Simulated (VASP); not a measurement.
Wanted: the native input for a VASP 6.6.1 run.

```yaml
Task: relaxation of volume and atoms at fixed shape
Functional: PBEsol
Potentials_or_basis: VASP PAW PBE potentials, release 64 (F, H, Li_sv)
Cutoff: 600 eV
k_mesh: 1 × 1 × 1, shifted
Occupations: fermi-dirac, width 0.05 eV
Spin: no spin polarisation
Dipole_correction: no
Further_INCAR_settings: LREAL = Auto; ALGO = Normal; EDIFF = 1e-07; ISYM = 0; IBRION = 2; EDIFFG = -0.03; NSW = 100; ISIF = 8
```

The structure of Li16HF15 lies in POSCAR:

```
Li16HF15
1.0
    8.0118700000      0.0000000000      0.0000000000
    0.0000000000      8.0118700000      0.0000000000
    0.0000000000      0.0000000000      8.0118700000
F H Li
30 2 32
Direct
    0.2478110000      0.9995300000      0.0052560000
    0.2475300000      0.0018300000      0.5012300000
    0.2488850000      0.5008010000      0.9954540000
    0.2479750000      0.5014540000      0.5008080000
    0.7536220000      0.9983050000      0.9997410000
    0.7483840000      0.0023860000      0.5011200000
    0.7502330000      0.4966900000      0.0017070000
    0.7491410000      0.4990420000      0.5035470000
    0.0019550000      0.2509620000      0.0022150000
    0.0016180000      0.2492420000      0.4982500000
    0.0017470000      0.7510820000      0.9960410000
    0.9988580000      0.7466890000      0.4995730000
    0.4962970000      0.2469740000      0.5003760000
    0.4998970000      0.7546290000      0.0009780000
    0.5020430000      0.7456950000      0.4983840000
    0.0047910000      0.9975920000      0.2539690000
    0.9987720000      0.9990010000      0.7509090000
    0.9998880000      0.5012520000      0.2481900000
    0.9994060000      0.5045180000      0.7490100000
    0.4922220000      0.0019070000      0.2500440000
    0.5019240000      0.9992690000      0.7466010000
    0.5002890000      0.5025110000      0.2490330000
    0.5013150000      0.5028450000      0.7486850000
    0.2483710000      0.2468320000      0.2486010000
    0.2477660000      0.2532370000      0.7520200000
    0.2490170000      0.7516720000      0.2520530000
    0.2533830000      0.7472520000      0.7480590000
    0.7479920000      0.2479960000      0.7512860000
    0.7493510000      0.7544790000      0.2451600000
    0.7519230000      0.7461120000      0.7509570000
    0.5002840000      0.2482120000      0.9944470000
    0.7498300000      0.2512430000      0.2488760000
    0.0021660000      0.0014510000      0.9996710000
    0.0042940000      0.9982150000      0.4985680000
    0.9957330000      0.5045790000      0.9998180000
    0.9975040000      0.4992920000      0.5031240000
    0.4994940000      0.0010750000      0.0002250000
    0.4996990000      0.0034220000      0.4969080000
    0.5040510000      0.5046000000      0.9989770000
    0.4957740000      0.4994900000      0.4970980000
    0.2537690000      0.2507600000      0.9986770000
    0.2514820000      0.2507620000      0.4998800000
    0.2543330000      0.7553300000      0.9997140000
    0.2475300000      0.7517640000      0.4982320000
    0.7507270000      0.2461800000      0.0014620000
    0.7495750000      0.2525890000      0.4989620000
    0.7480400000      0.7482900000      0.0008920000
    0.7538650000      0.7501130000      0.5049720000
    0.2483840000      0.9980240000      0.2488030000
    0.2489670000      0.0013730000      0.7523550000
    0.2481210000      0.4995670000      0.2506250000
    0.2459530000      0.4955560000      0.7523500000
    0.7536110000      0.9996720000      0.2509910000
    0.7562020000      0.0027430000      0.7519180000
    0.7495170000      0.4984520000      0.2546000000
    0.7539850000      0.5015180000      0.7487950000
    0.9995330000      0.2551860000      0.2483480000
    0.9978030000      0.2528110000      0.7490790000
    0.9977550000      0.7540520000      0.2556000000
    0.0039640000      0.7469670000      0.7488550000
    0.5037880000      0.2512500000      0.2486870000
    0.4984280000      0.2521920000      0.7483540000
    0.5014510000      0.7500390000      0.2491410000
    0.4992650000      0.7477520000      0.7511840000
```

One way to write it, as run:

INCAR

```
PREC = Accurate ; ENCUT = 600
EDIFF = 1E-7 ; ISMEAR = -1
SIGMA = 0.05 ; LREAL = Auto
LASPH = T ; NELM = 100
ALGO = Normal ; ISIF = 8
LWAVE = F ; LCHARG = F
GGA = PS ; IBRION = 2
NSW = 100 ; EDIFFG = -0.03
ISYM = 0
```

KPOINTS

```
Automatic mesh
0
Gamma
  1 1 1
  0.25 0.25 0.25
```

Potentials or basis: VASP PAW PBE potentials, release 64 (F, H, Li_sv).

The run is started by

```console
$ cat potpaw_PBE.64/F/POTCAR potpaw_PBE.64/H/POTCAR potpaw_PBE.64/Li_sv/POTCAR > POTCAR
$ mpirun -np 1 vasp_std > vasp.out
```

It gave:

```yaml
Relaxed_volume: 8.00 Å³/atom
Relaxed_cell: a = 7.998 Å, b = 7.998 Å, c = 7.998 Å, α = 90.00°, β = 90.00°, γ = 90.00°
Space_group_after_relaxing_to_0.1_Å: Cmmm (No. 65)
Energy_gained_by_relaxing: 3.2 meV/atom
Ionic_steps: 6
Pressure_after_relaxing: 0.0 GPa
Largest_force_after_relaxing: 0.029 eV/Å
Band_gap_on_the_k_mesh: 7.00 eV
```

Caveat: the cutoff is under 1.25 times the usual one of these potentials, so pressure, stress and relaxed cells hold a basis-set (Pulay) error; the PAW data sets were made with another functional, which shifts forces and pressure a little; a shifted mesh leaves out Γ, where band edges can lie.

Run time: 110 min on 1 thread of Intel Xeon 8259CL, with other jobs on the host, peak memory 0.81 GiB.
